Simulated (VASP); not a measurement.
Crystal: Sc2SiF2.

```
Sc Si F
1.0
     3.70000    0.00000    0.00000
    -1.85000    3.20429    0.00000
     0.00000    0.00000    6.03000
Sc Si F
2 1 2
Direct
  0.66667 0.33333 0.72000
  0.33333 0.66667 0.28000
  0.00000 0.00000 0.00000
  0.66667 0.33333 0.37000
  0.33333 0.66667 0.63000
```

```yaml
Program: VASP 6.6.1
Task: relaxation of cell and atoms
Functional: PBE
Potentials_or_basis: VASP PAW PBE potentials, release 64 (Sc_sv, Si, F)
Cutoff: 600 eV
k_mesh: 4 × 4 × 2
Occupations: gaussian, width 0.15 eV
Spin: no spin polarisation
```

At the start: pressure 10.5 GPa; volume 14.30 Å³/atom.

How do energy, volume and symmetry change on relaxing?

Over 8 steps the energy falls by 192.2 meV/atom and the volume is 15.60 Å³/atom (+9.1 %); space group P-3m1 (No. 164, to 0.1 Å) before and after.

The path:
| step | energy change (eV) | largest force (eV/Å) | pressure (GPa) | volume (Å³) |
| --- | --- | --- | --- | --- |
| 1 | 0.0000 | 2.5832 | 10.45 | 71.49 |
| 2 | -0.7073 | 1.0146 | -4.06 | 81.57 |
| 3 | -0.7102 | 0.9496 | -4.60 | 82.17 |
| 4 | -0.9227 | 0.4509 | -1.38 | 79.16 |
| 5 | -0.9302 | 0.3292 | -0.54 | 78.54 |
| 6 | -0.9503 | 0.2296 | 0.03 | 77.86 |
| 7 | -0.9588 | 0.0976 | 0.80 | 77.09 |
| 8 | -0.9611 | 0.0584 | -0.38 | 78.02 |

Final structure:
```
CELL_PARAMETERS angstrom
3.74667 0.00000 0.00000
-1.87333 3.24471 0.00000
0.00000 0.00000 6.41786
ATOMIC_POSITIONS crystal
Sc 0.66667 0.33333 0.75045
Sc 0.33333 0.66667 0.24955
Si 0.00000 0.00000 0.00000
F 0.66667 0.33333 0.39606
F 0.33333 0.66667 0.60394
```

Caveat: the k points lie up to 0.49 Å⁻¹ apart in the final cell; the relaxation stopped at a loose force limit of 0.08 eV/Å, so its end isn't a converged minimum.

Time and hardware: the PBE cell relaxation behind this (5 atoms in its input) took 2.8 min on one MPI rank of Intel Xeon 8481C. Command: `mpirun -np 1 vasp_std > vasp.out`. The host was shared, so the time is rough.
